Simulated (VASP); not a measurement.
# FeSi (Pm-3m) in VASP: a series of runs, part 2 of 2

VASP 6.6.1. The steps go on from the part before.

### Step 3. Single point, PBE, collinear spin, antiferromagnetic start

INCAR reads:

```
  PREC = Accurate
  ENCUT = 600
  EDIFF = 1E-6
  ISMEAR = 0
  SIGMA = 0.05
  LREAL = False
  LASPH = True
  NELM = 200
  ALGO = Normal
  ISIF = 2
  LWAVE = False
  LCHARG = False
  ISPIN = 2
  MAGMOM = 2.5 -2.5 0 0
  LORBIT = 11
  LMAXMIX = 4
  GGA = PE
  NBANDS = 24
  GGA_COMPAT = False
```

KPOINTS reads:

```
Automatic mesh
0
Gamma
  12 12 12
```

POSCAR reads:

```
FeSi
1.0
    0.0000000000      2.7588042432      2.7588042432
    2.7588042432      0.0000000000      2.7588042432
    2.7588042432      2.7588042432      0.0000000000
Fe Si
2 2
Direct
    0.2500000000      0.2500000000      0.2500000000
    0.7500000000      0.7500000000      0.7500000000
    0.0000000000      0.0000000000      0.0000000000
    0.5000000000      0.5000000000      0.5000000000
```

Potentials or basis: VASP PAW PBE potentials, release 64 (Fe, Si).

The run is started by

```
cat potpaw_PBE.64/Fe/POTCAR potpaw_PBE.64/Si/POTCAR > POTCAR
mpirun -np 1 vasp_std > vasp.out
```

OUTCAR:

```text
PREC = Accurate
   ENCUT = 600
   EDIFF = 1E-6
   ISMEAR = 0
   LREAL = False
   LASPH = True
   NELM = 200
   ISIF = 2
   ISPIN = 2
   LORBIT = 11
   GGA = PE

 ion  position               nearest neighbor table
   1  0.250  0.250  0.250-   3 2.39   3 2.39   3 2.39   3 2.39   4 2.39   4 2.39   4 2.39   4 2.39
                             2 2.76   2 2.76   2 2.76   2 2.76   2 2.76   2 2.76
   2  0.750  0.750  0.750-   4 2.39   4 2.39   4 2.39   3 2.39   4 2.39   3 2.39   3 2.39   3 2.39
                             1 2.76   1 2.76   1 2.76   1 2.76   1 2.76   1 2.76
   3  0.000  0.000  0.000-   2 2.39   2 2.39   2 2.39   1 2.39   2 2.39   1 2.39   1 2.39   1 2.39
                             4 2.76   4 2.76   4 2.76   4 2.76   4 2.76   4 2.76
   4  0.500  0.500  0.500-   1 2.39   1 2.39   1 2.39   1 2.39   2 2.39   2 2.39   2 2.39   2 2.39
                             3 2.76   3 2.76   3 2.76   3 2.76   3 2.76   3 2.76

  LATTYP: Found a face centered cubic cell.
 ALAT       =     5.5176084864

  Lattice vectors:

 A1 = (   0.0000000000,   2.7588042432,   2.7588042432)
 A2 = (   2.7588042432,   0.0000000000,   2.7588042432)
 A3 = (   2.7588042432,   2.7588042432,   0.0000000000)

Analysis of symmetry for initial positions (statically):
=====================================================================
 Subroutine PRICEL returns following result:

  LATTYP: Found a simple cubic cell.
 ALAT       =     2.7588042432
[... 12 lines left out ...]
 Subroutine GETGRP returns: Found 48 space group operations
 (whereof 48 operations were pure point group operations)
 out of a pool of 48 trial point group operations.

The static configuration has the point symmetry O_h .

Analysis of symmetry for dynamics (positions and initial velocities):
=====================================================================
 Subroutine PRICEL returns following result:

  LATTYP: Found a simple cubic cell.
 ALAT       =     2.7588042432
[... 12 lines left out ...]
 Subroutine GETGRP returns: Found 48 space group operations
 (whereof 48 operations were pure point group operations)
 out of a pool of 48 trial point group operations.

The dynamic configuration has the point symmetry O_h .

Analysis of structural, dynamic, and magnetic symmetry:
=====================================================================
 Subroutine PRICEL returns following result:

  LATTYP: Found a simple cubic cell.
 ALAT       =     2.7588042432
[... 12 lines left out ...]
 Subroutine GETGRP returns: Found 48 space group operations
 (whereof 48 operations were pure point group operations)
 out of a pool of 48 trial point group operations.

The overall configuration has the point symmetry O_h .

 Subroutine INISYM returns: Found 48 space group operations
 (whereof 48 operations are pure point group operations),
 and found     2 'primitive' translations

----------------------------------------------------------------------------------------

                                     Primitive cell

  volume of cell :      20.9973

  direct lattice vectors                    reciprocal lattice vectors
    -2.758804243  0.000000000  0.000000000    -0.362475882  0.000000000  0.000000000
     0.000000000  0.000000000  2.758804243     0.000000000  0.000000000  0.362475882
     0.000000000  2.758804243  0.000000000     0.000000000  0.362475882  0.000000000

  length of vectors
     2.758804243  2.758804243  2.758804243     0.362475882  0.362475882  0.362475882

  position of ions in fractional coordinates (direct lattice)
[... 82 lines left out ...]
   NSW    =      0    number of steps for IOM
   IBRION =     -1    ionic relax: 0-MD 1-quasi-New 2-CG
   NFREE  =      0    steps in history (QN), initial steepest desc. (CG)
   ISIF   =      2    stress and relaxation
   ISYM   =      2    0-nonsym 1-usesym 2-fastsym
   POTIM  = 0.5000    time-step for ionic-motion
   TEBEG  =    0.0;   TEEND  =   0.0 temperature during run
   PSTRESS=    0.0 pullay stress
   NELECT =      24.0000    total number of electrons
   NUPDOWN=      -1.0000    fix difference up-down
   EMIN   =  10.00;   EMAX   =-10.00  energy-range for DOS
   EFERMI =   0.00;   METHOD = LEGACY
   ISMEAR =     0;   SIGMA  =   0.05  broadening in eV -4-tet -1-fermi 0-gaus
   EFERMI_NEDOS =   21; number of points for ismear=-14 and -15
   IALGO  =     38    algorithm
   IMIX   =      4    mixing-type and parameters
     AMIX     =   0.40;   BMIX     =  1.00
     AMIX_MAG =   1.60;   BMIX_MAG =  1.00
  volume/ion in A,a.u.               =      10.50        70.85
  Fermi-wavevector in a.u.,A,eV,Ry     =   1.358567  2.567319 25.112328  1.845704
  Thomas-Fermi vector in A             =   2.485389
   LORBIT       =     11    0 simple, 1 ext, 2 COOP (PROOUT), +10 PAW based schemes
   GGA     = PE    functional components
   LHFCALC =     F    Hartree Fock is set to
   AEXX    =    0.0000 exact exchange contribution
   IVDW    =     0    specifies the selected vdW correction
   LEPSILON=     F    determine dielectric tensor
   LRPA    =     F    only Hartree local field effects (RPA)
 spin polarized calculation
 Gauss-broadening in eV      SIGMA  =   0.05
  energy-cutoff  :      600.00
  volume of cell :       41.99
 maximum number of plane-waves:      1424
   NGX = 15   NGY = 15   NGZ = 15

 number of electron      24.0000011 magnetization      -0.0000000

 number of electron      24.0000011 magnetization       0.0000000

 Free energy of the ion-electron system (eV)
  ---------------------------------------------------
  ext. energy  EPLUGINS =         0.00000000
  ---------------------------------------------------
  free energy    TOTEN  =       -29.30359057 eV

  energy without entropy =      -29.30198735  energy(sigma->0) =      -29.30278896

 E-fermi :  11.0907     XC(G=0): -13.0592

 val. band max:       11.0884633422   @ k =   0.5000   0.5000   0.0000
 cond. band min:      11.0919574300   @ k =   0.4167   0.4167   0.0000
 fundamental gap:      0.0034940878
 Fermi energy:        11.0907315156

 spin component 1

 k-point     1 :       0.0000    0.0000    0.0000
  band No.  band energies     occupation
      1      -3.2204      1.00000
      2       5.0317      1.00000
      3       5.0317      1.00000
      4       5.0317      1.00000
      5       7.2521      1.00000
      6       7.2521      1.00000
[... 637 lines left out ...]
     23      23.6994      0.00000
     24      23.8669      0.00000

 [... further k-points ...]

 spin component 2

 k-point     1 :       0.0000    0.0000    0.0000
  band No.  band energies     occupation
      1      -3.2204      1.00000
      2       5.0317      1.00000
      3       5.0317      1.00000
      4       5.0317      1.00000
      5       7.2521      1.00000
      6       7.2521      1.00000
[... 637 lines left out ...]
     23      23.6994      0.00000
     24      23.8650      0.00000

 [... further k-points ...]

------------------------ aborting loop because EDIFF is reached ----------------------------------------

  FORCE on cell =-STRESS in cart. coord.  units (eV):
  Direction    XX          YY          ZZ          XY          YZ          ZX
  --------------------------------------------------------------------------------------
  -------------------------------------------------------------------------------------
  Total        0.0567875      0.0567875      0.0567875      0.0000000     -0.0000000     -0.0000000
  in kB        2.1665589      2.1665589      2.1665589      0.0000000     -0.0000000     -0.0000000
  external PRESSURE =       2.1665589 kB  Pullay stress =       0.0000000 kB

 VOLUME and BASIS-vectors are now :
 -----------------------------------------------------------------------------
  energy-cutoff  :      600.00
  volume of cell :       41.99
      direct lattice vectors                 reciprocal lattice vectors
     0.000000000  2.758804243  2.758804243    -0.181237941  0.181237941  0.181237941
     2.758804243  0.000000000  2.758804243     0.181237941 -0.181237941  0.181237941
     2.758804243  2.758804243  0.000000000     0.181237941  0.181237941 -0.181237941

 POSITION                                       TOTAL-FORCE (eV/Angst)
 -----------------------------------------------------------------------------------
      1.37940      1.37940      1.37940         0.000000     -0.000000      0.000000
      4.13821      4.13821      4.13821        -0.000000      0.000000     -0.000000
      0.00000      0.00000      0.00000         0.000000      0.000000      0.000000
      2.75880      2.75880      2.75880        -0.000000      0.000000     -0.000000
 -----------------------------------------------------------------------------------
    total drift:                               -0.000000      0.000000      0.000000

  FREE ENERGIE OF THE ION-ELECTRON SYSTEM (eV)
  ---------------------------------------------------
  free  energy   TOTEN  =       -29.3035905733 eV

  energy  without entropy=      -29.3019873487  energy(sigma->0) =      -29.30278896

 total charge

# of ion       s       p       d       tot
------------------------------------------
    1        0.445   0.643   6.652   7.739
    2        0.445   0.643   6.652   7.739
    3        0.708   0.888   0.000   1.596
    4        0.708   0.888   0.000   1.596
--------------------------------------------------
tot          2.305   3.062  13.304  18.670

 magnetization (x)

# of ion       s       p       d       tot
------------------------------------------
    1        0.000   0.000   0.000   0.000
    2       -0.000  -0.000  -0.000  -0.000
    3        0.000   0.000   0.000   0.000
    4        0.000   0.000   0.000   0.000
--------------------------------------------------
tot          0.000   0.000   0.000   0.000
```

OSZICAR:

```text
N       E                     dE             d eps       ncg     rms          rms(c)
DAV:   1     0.138692816644E+03    0.13869E+03   -0.11119E+04  6976   0.124E+03
DAV:   2    -0.238385092603E+02   -0.16253E+03   -0.15033E+03  7008   0.259E+02
DAV:   3    -0.321651098005E+02   -0.83266E+01   -0.80415E+01  8752   0.686E+01
DAV:   4    -0.323540362128E+02   -0.18893E+00   -0.18867E+00  7816   0.917E+00
DAV:   5    -0.323592284507E+02   -0.51922E-02   -0.51912E-02  8848   0.157E+00    0.257E+01
DAV:   6    -0.363236108215E+02   -0.39644E+01   -0.43475E+01  8120   0.107E+02    0.234E+01
DAV:   7    -0.293135786498E+02    0.70100E+01   -0.21295E+01  8112   0.743E+01    0.522E+00
DAV:   8    -0.293233174632E+02   -0.97388E-02   -0.90839E-01  9624   0.642E+00    0.228E+00
DAV:   9    -0.293055134237E+02    0.17804E-01   -0.88383E-02 10120   0.394E+00    0.848E-01
DAV:  10    -0.293042279796E+02    0.12854E-02   -0.59542E-03  9120   0.660E-01    0.450E-01
DAV:  11    -0.293037134074E+02    0.51457E-03   -0.16895E-03 10144   0.451E-01    0.156E-01
DAV:  12    -0.293035911422E+02    0.12227E-03   -0.30447E-04 10000   0.256E-01    0.447E-02
DAV:  13    -0.293035913560E+02   -0.21376E-06   -0.23343E-05 10624   0.573E-02    0.147E-02
DAV:  14    -0.293035905733E+02    0.78269E-06   -0.85476E-07  5224   0.977E-03
   1 F= -.29303591E+02 E0= -.29302789E+02  d E =-.160322E-02  mag=    -0.0000
```

stdout:

```text
POSCAR found type information on POSCAR FeSi
 POSCAR found :  2 types and       4 ions
 scaLAPACK will be used
 LDA part: xc-table for (Slater+PW92), standard interpolation
 POSCAR, INCAR and KPOINTS ok, starting setup
 FFT: planning ... GRIDC
 FFT: planning ... GRID_SOFT
 FFT: planning ... GRID
 WAVECAR not read
 entering main loop
```

Run time: 4.3 min. Hardware: 1 thread of Oxide Virtual Turin-like, shared host; peak memory 0.25 GiB.

What came out:

- Free energy: -29.3036 eV
- Pressure: 0.2 GPa
- Band gap on the k mesh: zero (filled and empty bands overlap)
- Net moment: 0.00 μB per cell
- Valence electrons inside the program's atomic spheres: Fe 7.74; Si 1.60

Levels at points of the mesh, in eV from the Fermi level:
Spin up:
| k point | band 10 | band 11 | band 12 | band 13 | band 14 | band 15 |
| --- | --- | --- | --- | --- | --- | --- |
| (0.00, 0.00, 0.00) | -0.88 | 0.05 | 0.05 | 1.62 | 1.62 | 1.62 |
| (0.50, 0.00, 0.00) | -1.95 | -1.95 | -1.95 | 2.18 | 2.18 | 2.18 |
| (0.50, 0.50, 0.00) | -1.87 | -1.87 | -0.69 | 0.00 | 0.32 | 2.32 |
Spin down:
```csv
k point,band 8,band 9,band 10,band 11,band 12,band 13,band 14,band 15,band 16,band 17
"(0.00, 0.00, 0.00)",-0.88,-0.88,-0.88,0.05,0.05,1.62,1.62,1.62,3.24,3.24
"(0.50, 0.00, 0.00)",-2.66,-1.95,-1.95,-1.95,-1.95,2.18,2.18,2.18,2.18,2.92
"(0.50, 0.50, 0.00)",-2.43,-2.43,-1.87,-1.87,-0.69,0.00,0.32,2.32,2.75,6.60
```

Caveat: the moments typed at the start vanished in this run.

### Step 4. Single point, PBE, collinear spin, ferromagnetic start

INCAR reads:

```
SYSTEM = FeSi
PREC     = Accurate       ! precision mode
ENCUT    = 600            ! plane-wave cutoff, eV
EDIFF    = 1E-6           ! SCF threshold, eV
ISMEAR   = 0              ! smearing method
SIGMA    = 0.05           ! smearing width, eV
LREAL    = .False.        ! projectors in reciprocal space
LASPH    = .True.         ! aspherical terms in the spheres
NELM     = 200            ! most SCF steps
ALGO     = Normal         ! electronic algorithm
ISIF     = 2              ! what is computed and relaxed
LWAVE    = .False.        ! write WAVECAR
LCHARG   = .True.         ! write CHGCAR
ISPIN    = 2              ! spin polarisation
MAGMOM   = 2.5 2.5 0 0    ! initial moments
LORBIT   = 11             ! projections on sites
LMAXMIX  = 4              ! l up to which the mixer works
GGA      = PE             ! functional
LELF     = .True.         ! ELF
LVHAR    = .True.       
NBANDS   = 24             ! bands
GGA_COMPAT= .False.
```

KPOINTS reads:

```
Automatic mesh
0
Gamma
  12 12 6
  0 0 0
```

POSCAR reads:

```
FeSi
1.0
    2.7588042432      0.0000000000      0.0000000000
    0.0000000000      2.7588042432      0.0000000000
    0.0000000000      0.0000000000      5.5176084864
Fe Si
2 2
Direct
    0.5000000000      0.5000000000      0.2500000000
    0.5000000000      0.5000000000      0.7500000000
    0.0000000000      0.0000000000      0.0000000000
    0.0000000000      0.0000000000      0.5000000000
```

The run is started by

```
cat potpaw_PBE.64/Fe/POTCAR potpaw_PBE.64/Si/POTCAR > POTCAR
mpirun -np 1 vasp_std > vasp.out
```

It took 8.9 min on 1 thread of Oxide Virtual Turin-like, shared host; peak memory 0.3 GiB.

Results (log left out):

```yaml
Free_energy: -29.3026 eV
Pressure: 0.3 GPa
Band_gap_on_the_k_mesh: zero (filled and empty bands overlap)
Net_moment: 0.00 μB per cell
Valence_electrons_inside_the_program's_atomic_spheres: Fe 7.74; Si 1.60
```

Levels at points of the mesh, in eV from the Fermi level:
Spin up:
| k point | band 8 | band 9 | band 10 | band 11 | band 12 | band 13 | band 14 | band 15 | band 16 | band 17 |
| --- | --- | --- | --- | --- | --- | --- | --- | --- | --- | --- |
| (0.00, 0.00, 0.00) | -2.44 | -0.89 | -0.89 | -0.89 | -0.71 | 0.31 | 3.23 | 3.23 | 3.23 | 6.58 |
| (0.50, 0.00, 0.00) | -2.44 | -2.44 | -1.88 | -1.88 | -0.71 | -0.02 | 0.31 | 2.31 | 2.74 | 6.58 |
| (0.50, 0.50, 0.00) | -1.88 | -1.88 | -1.54 | -0.02 | 0.04 | 0.04 | 1.60 | 1.60 | 1.60 | 2.31 |
| (0.00, 0.00, 0.50) | -1.81 | -1.81 | -1.81 | -0.80 | -0.80 | 0.47 | 0.47 | 5.17 | 5.17 | 5.17 |
| (0.50, 0.00, 0.50) | -2.77 | -2.17 | -2.17 | -1.34 | -1.34 | 0.20 | 0.20 | 3.77 | 3.77 | 5.18 |
| (0.50, 0.50, 0.50) | -2.46 | -0.57 | -0.57 | -0.57 | -0.57 | 0.01 | 0.01 | 0.99 | 0.99 | 2.57 |
Spin down:
| k point | band 8 | band 9 | band 10 | band 11 | band 12 | band 13 | band 14 | band 15 | band 16 | band 17 |
| --- | --- | --- | --- | --- | --- | --- | --- | --- | --- | --- |
| (0.00, 0.00, 0.00) | -2.44 | -0.89 | -0.89 | -0.89 | -0.71 | 0.31 | 3.23 | 3.23 | 3.23 | 6.58 |
| (0.50, 0.00, 0.00) | -2.44 | -2.44 | -1.88 | -1.88 | -0.71 | -0.01 | 0.31 | 2.31 | 2.74 | 6.58 |
| (0.50, 0.50, 0.00) | -1.88 | -1.88 | -1.54 | -0.01 | 0.04 | 0.04 | 1.60 | 1.60 | 1.60 | 2.31 |
| (0.00, 0.00, 0.50) | -1.81 | -1.81 | -1.81 | -0.80 | -0.80 | 0.47 | 0.47 | 5.17 | 5.17 | 5.17 |
| (0.50, 0.00, 0.50) | -2.77 | -2.17 | -2.17 | -1.34 | -1.34 | 0.20 | 0.20 | 3.77 | 3.77 | 5.18 |
| (0.50, 0.50, 0.50) | -2.46 | -0.57 | -0.57 | -0.57 | -0.57 | 0.01 | 0.01 | 0.99 | 0.99 | 2.57 |

Caveat: the moments typed at the start vanished in this run.

### Step 5. Single point, PBE, collinear spin, antiferromagnetic start

INCAR reads:

```
PREC = Accurate ; ENCUT = 600
EDIFF = 1E-6 ; ISMEAR = 0
SIGMA = 0.05 ; LREAL = F
LASPH = T ; NELM = 200
ALGO = Normal ; ISIF = 2
LWAVE = F ; LCHARG = F
ISPIN = 2 ; MAGMOM = 2.5 -2.5 0 0
LORBIT = 11 ; LMAXMIX = 4
GGA = PE ; NBANDS = 24
GGA_COMPAT = F
```

KPOINTS reads:

```
Automatic mesh
0
Gamma
  12 12 6
```

POSCAR is that of step 4.

The run is started by

```
cat potpaw_PBE.64/Fe/POTCAR potpaw_PBE.64/Si/POTCAR > POTCAR
mpirun -np 1 vasp_std > vasp.out
```

It took 7.2 min on 1 thread of Oxide Virtual Turin-like, shared host; peak memory 0.3 GiB.

The run converged. Its results:

| Property | Result |
| --- | --- |
| Free energy | -29.3026 eV |
| Pressure | 0.2 GPa |
| Band gap on the k mesh | zero (filled and empty bands overlap) |
| Net moment | 0.00 μB per cell |
| Valence electrons inside the program's atomic spheres | Fe 7.74; Si 1.60 |

Levels at points of the mesh, in eV from the Fermi level:
Spin up:
```tsv
k point	band 10	band 11	band 12	band 13	band 14	band 15
(0.00, 0.00, 0.00)	-0.89	-0.89	-0.71	0.31	3.23	3.23
(0.50, 0.00, 0.00)	-1.88	-1.88	-0.71	-0.01	0.31	2.31
(0.50, 0.50, 0.00)	-1.54	-0.01	0.04	0.04	1.60	1.60
(0.00, 0.00, 0.50)	-1.81	-0.80	-0.80	0.47	0.47	5.17
(0.50, 0.00, 0.50)	-2.17	-1.34	-1.34	0.20	0.20	3.77
(0.50, 0.50, 0.50)	-0.57	-0.57	-0.57	0.01	0.01	0.99
```
Spin down:
| k point | band 10 | band 11 | band 12 | band 13 | band 14 | band 15 |
| --- | --- | --- | --- | --- | --- | --- |
| (0.00, 0.00, 0.00) | -0.89 | -0.89 | -0.71 | 0.31 | 3.23 | 3.23 |
| (0.50, 0.00, 0.00) | -1.88 | -1.88 | -0.71 | -0.01 | 0.31 | 2.31 |
| (0.50, 0.50, 0.00) | -1.54 | -0.01 | 0.04 | 0.04 | 1.60 | 1.60 |
| (0.00, 0.00, 0.50) | -1.81 | -0.80 | -0.80 | 0.47 | 0.47 | 5.17 |
| (0.50, 0.00, 0.50) | -2.17 | -1.34 | -1.34 | 0.20 | 0.20 | 3.77 |
| (0.50, 0.50, 0.50) | -0.57 | -0.57 | -0.57 | 0.01 | 0.01 | 0.99 |

Caveat: the moments typed at the start vanished in this run.
